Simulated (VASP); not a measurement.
A run of VASP 6.6.1 is set up as follows.

POSCAR

```
NbTe
1.0
    3.7029743866      0.0000000000      0.0000000000
   -1.8514871933      3.2068698884      0.0000000000
    0.0000000000      0.0000000000      3.6942110000
Te Nb
1 1
Direct
    0.6666666667      0.3333333333      0.0000000000
    0.0000000000      0.0000000000      0.5000000000
```

INCAR.step1

```
PREC = Accurate
ENCUT = 520
ISMEAR = 1
SIGMA = 0.05
LREAL = F
LASPH = T
NELM = 150
LNONCOLLINEAR = T
MAGMOM = 0 0 0 0 0 0
LSORBIT = T
GGA_COMPAT = F
LMAXMIX = 4
NBANDS = 31
GGA = PE
ALGO = Normal
EDIFF = 1E-4
LWAVE = T
LCHARG = F
```

File INCAR.step2:

```
PREC = Accurate
ENCUT = 520
EDIFF = 1E-7
ISMEAR = 1
SIGMA = 0.05
LREAL = F
LASPH = T
NELM = 150
ALGO = Normal
ISIF = 2
LWAVE = F
LCHARG = F
LNONCOLLINEAR = T
MAGMOM = 0 0 0 0 0 0
LORBIT = 11
LSORBIT = T
GGA_COMPAT = F
LORBMOM = T
LMAXMIX = 4
METAGGA = R2SCAN
LMIXTAU = T
NBANDS = 31
ISTART = 1
```

File KPOINTS:

```
regular mesh
0
Gamma
  7 7 6
```

Potentials or basis: VASP PAW PBE potentials, release 64 (Te, Nb_sv).

Launch:

```console
$ cat potpaw_PBE.64/Te/POTCAR potpaw_PBE.64/Nb_sv/POTCAR > POTCAR
$ cp INCAR.step1 INCAR
$ mpirun -np 1 vasp_ncl > vasp.out
$ cp INCAR.step2 INCAR
$ mpirun -np 1 vasp_ncl > vasp.out
```

Estimate the pressure.

-1.6 GPa.

Estimate the net moment.

0.00 μB per cell.

Stress tensor (GPa, compression positive):
```
-1.52  0.00  0.00
 0.00 -1.52  0.00
 0.00  0.00 -1.67
```

Caveat: the PAW data sets were made with another functional, which shifts forces and pressure a little.

Timing: the r2SCAN single point with spin-orbit coupling behind this (2 atoms in its input) took 14 min of wall time on one MPI rank of Intel Xeon Platinum 8259CL (Skylake/Cascade Lake). The host was shared, so the time is rough.
